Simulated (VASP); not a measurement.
# ScAl3N4 (Imm2) in VASP: single point with r2SCAN

Aim: the single point of ScAl3N4 with r2SCAN.

Everything below comes from runs of VASP 6.6.1. Logs are shortened: lines on timing, memory, paths and dates and some standing lists are left out, and cuts for length are marked.

### 1 The cell of the first run

Symmetry: Imm2, No. 44, orthorhombic system. The conventional cell has a = 3.399 Å, b = 8.414 Å, c = 5.954 Å, α = 90.00°, β = 90.00°, γ = 90.00°. Within 2.7 Å of Sc (site symmetry mm2) lie 5 N at 2.02 to 2.17 Å. Within 2.5 Å of Al (site symmetry mm2) lie 5 N at 1.86 to 2.04 Å. Al (site symmetry m) has 5 N at 1.97 to 2.14 Å within 2.6 Å. Within 2.6 Å of N (site symmetry m) lie 4 Al at 1.97 to 2.04 Å and 1 Sc at 2.17 Å. N (site symmetry mm2) has 3 Al at 1.86 to 2.14 Å and 2 Sc at 2.02 Å within 2.5 Å. Within 2.6 Å of N (site symmetry mm2) lie 4 Al at 1.93 to 2.07 Å and 1 Sc at 2.09 Å.

### 2 Single point, r2SCAN

POSCAR

```
ScAl3N4
1.0
   -3.3993674146      0.0000000000      0.0000000000
    0.0000000000      5.9540521011      0.0000000000
    1.6996837073     -2.9770260506     -4.2071086232
Sc Al N
1 3 4
Direct
    0.0000000000      0.3311666952      0.0000000000
    0.5000000000      0.8358103522      0.0000000000
    0.7542867050      0.4211609714      0.5085734099
    0.2457132950      0.9125875615      0.4914265901
    0.7425291369      0.0765309402      0.4850582738
    0.2574708631      0.5914726664      0.5149417262
    0.5000000000      0.1482984974      0.0000000000
    0.0000000000      0.6829723157      0.0000000000
```

INCAR.step1

```
SYSTEM = ScAl3N4
ALGO = Normal
EDIFF = 1E-4
ENCUT = 520
GGA = PE
ISMEAR = 0
LASPH = .True.
LCHARG = .False.
LREAL = .False.
LWAVE = .True.
NBANDS = 30
NELM = 100
PREC = Accurate
SIGMA = 0.1
```

INCAR.step2

```
SYSTEM = ScAl3N4
ALGO = Normal
EDIFF = 1E-6
ENCUT = 520
ISIF = 2
ISMEAR = 0
ISTART = 1
LASPH = .True.
LCHARG = .False.
LMIXTAU = .True.
LREAL = .False.
LWAVE = .False.
METAGGA = R2SCAN
NBANDS = 30
NELM = 100
PREC = Accurate
SIGMA = 0.1
```

KPOINTS

```
k-points
0
Gamma
  6 6 6
  0 0 0
```

Potentials or basis: VASP PAW PBE potentials, release 64 (Sc_sv, Al, N).

On the command line:

```sh
$ cat potpaw_PBE.64/Sc_sv/POTCAR potpaw_PBE.64/Al/POTCAR potpaw_PBE.64/N/POTCAR > POTCAR
$ cp INCAR.step1 INCAR
$ mpirun -np 1 vasp_std > vasp.out
$ cp INCAR.step2 INCAR
$ mpirun -np 1 vasp_std > vasp.out
```

OUTCAR:

```text
SYSTEM = ScAl3N4
   EDIFF = 1E-6
   ENCUT = 520
   ISIF = 2
   ISMEAR = 0
   ISTART = 1
   LASPH = .True.
   LREAL = .False.
   METAGGA = R2SCAN
   NELM = 100
   PREC = Accurate

 ion  position               nearest neighbor table
   1  0.000  0.331  0.000-   7 2.02   7 2.02   8 2.09   6 2.17   5 2.17   4 2.88   3 2.88   4 2.90
                             3 2.90   4 2.90   3 2.90
   2  0.500  0.836  0.000-   7 1.86   8 1.93   8 1.93   6 2.04   5 2.04   3 2.86   4 2.86   3 2.86
                             4 2.86   3 2.91   4 2.91
   3  0.754  0.421  0.509-   6 1.97   6 1.97   5 1.98   8 2.07   7 2.14   2 2.86   2 2.86   1 2.88
                             1 2.90   1 2.90   2 2.91
   4  0.246  0.913  0.491-   5 1.97   5 1.97   6 1.98   8 2.07   7 2.14   2 2.86   2 2.86   1 2.88
                             1 2.90   1 2.90   2 2.91
   5  0.743  0.077  0.485-   4 1.97   4 1.97   3 1.98   2 2.04   1 2.17
   6  0.257  0.591  0.515-   3 1.97   3 1.97   4 1.98   2 2.04   1 2.17
   7  0.500  0.148  0.000-   2 1.86   1 2.02   1 2.02   3 2.14   4 2.14
   8  0.000  0.683  0.000-   2 1.93   2 1.93   3 2.07   4 2.07   1 2.09

  LATTYP: Found a body centered orthorhombic cell.
 ALAT       =     3.3993674146
 B/A-ratio  =     1.7515176722
 C/A-ratio  =     2.4752303062

  Lattice vectors:

 A1 = (   1.6996837073,  -2.9770260505,   4.2071086232)
 A2 = (  -1.6996837073,   2.9770260506,   4.2071086232)
 A3 = (  -1.6996837073,  -2.9770260506,  -4.2071086232)

Analysis of symmetry for initial positions (statically):
=====================================================================
 Subroutine PRICEL returns:
 Original cell was already a primitive cell.

 Routine SETGRP: Setting up the symmetry group for a
 body centered orthorhombic supercell.

 Subroutine GETGRP returns: Found  4 space group operations
 (whereof  4 operations were pure point group operations)
 out of a pool of  8 trial point group operations.

The static configuration has the point symmetry C_2v.

Analysis of symmetry for dynamics (positions and initial velocities):
=====================================================================
 Subroutine PRICEL returns:
 Original cell was already a primitive cell.

 Routine SETGRP: Setting up the symmetry group for a
 body centered orthorhombic supercell.

 Subroutine GETGRP returns: Found  4 space group operations
 (whereof  4 operations were pure point group operations)
 out of a pool of  8 trial point group operations.

The dynamic configuration has the point symmetry C_2v.

 Subroutine INISYM returns: Found  4 space group operations
 (whereof  4 operations are pure point group operations),
 and found     1 'primitive' translations

----------------------------------------------------------------------------------------

                                     Primitive cell

  volume of cell :      85.1519

  direct lattice vectors                    reciprocal lattice vectors
    -3.399367415  0.000000000  0.000000000    -0.294172379  0.000000000 -0.118846468
     0.000000000  5.954052101  0.000000000     0.000000000  0.167952847 -0.118846468
     1.699683707 -2.977026051 -4.207108623     0.000000000  0.000000000 -0.237692936

  length of vectors
     3.399367415  5.954052101  5.426911809     0.317272551  0.205748977  0.237692936

  position of ions in fractional coordinates (direct lattice)
     0.000000000  0.331166695  0.000000000
     0.500000000  0.835810352  0.000000000
     0.754286705  0.421160971  0.508573410
     0.245713295  0.912587561  0.491426590
     0.742529137  0.076530940  0.485058274
     0.257470863  0.591472666  0.514941726
     0.500000000  0.148298497  0.000000000
     0.000000000  0.682972316  0.000000000

  ion indices of the primitive-cell ions
   primitive index   ion index
                 1           1
                 2           2
                 3           3
                 4           4
                 5           5
                 6           6
                 7           7
                 8           8

----------------------------------------------------------------------------------------

 KPOINTS: k-points

Automatic generation of k-mesh.
 Grid dimensions read from file:
 generate k-points for:    6    6    6

 Generating k-lattice:

  Cartesian coordinates                     Fractional coordinates (reciprocal lattice)
    -0.049028730  0.000000000 -0.019807745     0.166666667  0.000000000  0.000000000
     0.000000000  0.027992141 -0.019807745     0.000000000  0.166666667 -0.000000000
     0.000000000  0.000000000 -0.039615489     0.000000000  0.000000000  0.166666667

  Length of vectors
     0.052878758  0.034291496  0.039615489

  Shift w.r.t. Gamma in fractional coordinates (k-lattice)
     0.000000000  0.000000000  0.000000000

 Subroutine IBZKPT returns following result:
 ===========================================

 Found     46 irreducible k-points:

 Following reciprocal coordinates:
            Coordinates               Weight
  0.000000  0.000000  0.000000      1.000000
  0.166667  0.000000  0.000000      4.000000
  0.333333  0.000000  0.000000      4.000000
  0.500000  0.000000 -0.000000      2.000000
  0.000000  0.166667  0.000000      4.000000
  0.166667  0.166667  0.000000      8.000000
[... 16 lines left out ...]
  0.333333  0.000000  0.166667      4.000000
  0.500000  0.000000  0.166667      4.000000
 [... further k-points ...]
   k-points           NKPTS =     46   k-points in BZ     NKDIM =     46   number of bands    NBANDS=     30
   number of dos      NEDOS =    301   number of ions     NIONS =      8
   total plane-waves  NPLWV =  53760
   dimension x,y,z NGX =    28 NGY =   48 NGZ =   40
   dimension x,y,z NGXF=    56 NGYF=   96 NGZF=   80
   ions per type =               1   3   4
   NGX,Y,Z   is equivalent  to a cutoff of  13.69, 13.40, 12.25 a.u.
   NGXF,Y,Z  is equivalent  to a cutoff of  27.39, 26.80, 24.51 a.u.
 SYSTEM =  ScAl3N4
   PREC   = accura    normal or accurate (medium, high low for compatibility)
   ISTART =      1    job   : 0-new  1-cont  2-samecut
   ICHARG =      0    charge: 1-file 2-atom 10-const
   ISPIN  =      1    spin polarized calculation?
   LNONCOLLINEAR =      F non collinear calculations
   LSORBIT =      F    spin-orbit coupling
   LASPH  =      T    aspherical Exc in radial PAW
   ENCUT  =  520.0 eV  38.22 Ry    6.18 a.u.   6.32 11.07 10.09*2*pi/ulx,y,z
   NELM   =    100;   NELMIN=  2; NELMDL=  0     # of ELM steps
   EDIFF  = 0.1E-05   stopping-criterion for ELM
   LREAL  =      F    real-space projection
   EDIFFG = 0.1E-04   stopping-criterion for IOM
   NSW    =      0    number of steps for IOM
   IBRION =     -1    ionic relax: 0-MD 1-quasi-New 2-CG
   NFREE  =      0    steps in history (QN), initial steepest desc. (CG)
   ISIF   =      2    stress and relaxation
   ISYM   =      2    0-nonsym 1-usesym 2-fastsym
   POTIM  = 0.5000    time-step for ionic-motion
   TEBEG  =    0.0;   TEEND  =   0.0 temperature during run
   PSTRESS=    0.0 pullay stress
   NELECT =      40.0000    total number of electrons
   NUPDOWN=      -1.0000    fix difference up-down
   EMIN   =  10.00;   EMAX   =-10.00  energy-range for DOS
   EFERMI =   0.00;   METHOD = LEGACY
   ISMEAR =     0;   SIGMA  =   0.10  broadening in eV -4-tet -1-fermi 0-gaus
   EFERMI_NEDOS =   21; number of points for ismear=-14 and -15
   IALGO  =     38    algorithm
   IMIX   =      4    mixing-type and parameters
     AMIX     =   0.40;   BMIX     =  1.00
     AMIX_MAG =   1.60;   BMIX_MAG =  1.00
  volume/ion in A,a.u.               =      10.64        71.83
  Fermi-wavevector in a.u.,A,eV,Ry     =   1.272614  2.404892 22.035264  1.619546
  Thomas-Fermi vector in A             =   2.405483
   LORBIT       =      0    0 simple, 1 ext, 2 COOP (PROOUT), +10 PAW based schemes
   METAGGA = R2SCAN    functional components
   LHFCALC =     F    Hartree Fock is set to
   AEXX    =    0.0000 exact exchange contribution
   IVDW    =     0    specifies the selected vdW correction
   LEPSILON=     F    determine dielectric tensor
   LRPA    =     F    only Hartree local field effects (RPA)
 non-spin polarized calculation
 Gauss-broadening in eV      SIGMA  =   0.10
  energy-cutoff  :      520.00
  volume of cell :       85.15
 maximum number of plane-waves:      2307
 NGX is ok and might be reduce to    28

 number of electron      40.0000002 magnetization

 Free energy of the ion-electron system (eV)
  ---------------------------------------------------
  ext. energy  EPLUGINS =         0.00000000
  ---------------------------------------------------
  free energy    TOTEN  =       -80.92951974 eV

  energy without entropy =      -80.92951974  energy(sigma->0) =      -80.92951974

 E-fermi :   7.1700     XC(G=0): -11.7310

 val. band max:        6.7313508925   @ k =   0.0000   0.0000   0.0000
 cond. band min:       9.8097465895   @ k =   0.3333   0.0000   0.3333
 fundamental gap:      3.0783956969
 Fermi energy:         7.1700234283

 k-point     1 :       0.0000    0.0000    0.0000
  band No.  band energies     occupation
      1     -42.8119      2.00000
      2     -20.6866      2.00000
      3     -20.6860      2.00000
      4     -20.5736      2.00000
      5     -10.1088      2.00000
      6      -7.8793      2.00000
[... 22 lines left out ...]
     29      15.0589      0.00000
     30      16.1519      0.00000

 k-point     2 :       0.1667    0.0000    0.0000
  band No.  band energies     occupation
      1     -42.8071      2.00000
      2     -20.6999      2.00000
      3     -20.6801      2.00000
      4     -20.6287      2.00000
      5      -9.8437      2.00000
      6      -7.9071      2.00000
[... 718 lines left out ...]
 k-point    24 :       0.5000    0.0000    0.1667
  band No.  band energies     occupation
      1     -42.7926      2.00000
      2     -20.8930      2.00000
      3     -20.6622      2.00000
      4     -20.6325      2.00000
      5      -8.5226      2.00000
      6      -7.9578      2.00000
[... 22 lines left out ...]
     29      15.3686      0.00000
     30      16.1927      0.00000

 [... further k-points ...]

------------------------ aborting loop because EDIFF is reached ----------------------------------------

  FORCE on cell =-STRESS in cart. coord.  units (eV):
  Direction    XX          YY          ZZ          XY          YZ          ZX
  --------------------------------------------------------------------------------------
  -------------------------------------------------------------------------------------
  Total       -0.0949008      0.1630544      0.1434118      0.0000000      0.0000000      0.0000000
  in kB       -1.7856068      3.0679522      2.6983662      0.0000000      0.0000000      0.0000000
  external PRESSURE =       1.3269039 kB  Pullay stress =       0.0000000 kB

 VOLUME and BASIS-vectors are now :
 -----------------------------------------------------------------------------
  energy-cutoff  :      520.00
  volume of cell :       85.15
      direct lattice vectors                 reciprocal lattice vectors
    -3.399367415  0.000000000  0.000000000    -0.294172379  0.000000000 -0.118846468
     0.000000000  5.954052101  0.000000000     0.000000000  0.167952847 -0.118846468
     1.699683707 -2.977026051 -4.207108623     0.000000000  0.000000000 -0.237692936

 POSITION                                       TOTAL-FORCE (eV/Angst)
 -----------------------------------------------------------------------------------
      0.00000      1.97178      0.00000         0.000000      0.031161     -0.000000
     -1.69968      4.97646      0.00000        -0.000000      0.021694     -0.000000
     -1.69968      0.99358     -2.13962        -0.000000     -0.008131      0.014831
      0.00000      3.97060     -2.06749         0.000000     -0.008131     -0.014831
     -1.69968     -0.98836     -2.04069         0.000000      0.003901      0.092133
      0.00000      1.98866     -2.16642         0.000000      0.003901     -0.092133
     -1.69968      0.88298      0.00000        -0.000000     -0.109415     -0.000000
      0.00000      4.06645      0.00000         0.000000      0.065019     -0.000000
 -----------------------------------------------------------------------------------
    total drift:                               -0.000129      0.000099     -0.000050

  FREE ENERGIE OF THE ION-ELECTRON SYSTEM (eV)
  ---------------------------------------------------
  free  energy   TOTEN  =       -80.9295197447 eV

  energy  without entropy=      -80.9295197447  energy(sigma->0) =      -80.92951974
```

Run time: 6.5 min. Hardware: 1 thread of Intel Xeon Platinum 8488C (Sapphire Rapids), shared host; peak memory 0.3 GiB.

Results:

| Item | Value |
| --- | --- |
| Free energy | -80.9295 eV |
| Pressure | 0.1 GPa |
| Largest force | 0.109 eV/Å |
| Band gap on the k mesh | 3.08 eV (least direct gap 3.26 eV) |

Forces on the atoms (eV/Å):
```
Sc   0.000  0.031  0.000
Al   0.000  0.022  0.000
Al   0.000 -0.008  0.015
Al   0.000 -0.008 -0.015
N    0.000  0.004  0.092
N    0.000  0.004 -0.092
N    0.000 -0.109  0.000
N    0.000  0.065  0.000
```

Levels at points of the mesh, in eV from the valence-band top:
```csv
k point,band 18,band 19,band 20,band 21,band 22,band 23
"(0.00, 0.00, 0.00)",-1.80,-1.64,0.00,3.26,4.35,4.40
"(0.50, 0.00, 0.00)",-2.15,-1.61,-1.00,3.76,4.31,4.33
"(0.00, 0.50, 0.00)",-1.64,-1.39,-0.97,4.05,4.66,5.04
"(0.50, 0.50, 0.00)",-1.79,-1.62,-0.89,3.43,4.09,4.67
"(0.00, 0.00, 0.50)",-2.36,-2.30,-1.26,4.11,4.40,4.88
```

Caveat: the PAW data sets were made with another functional, which shifts forces and pressure a little.
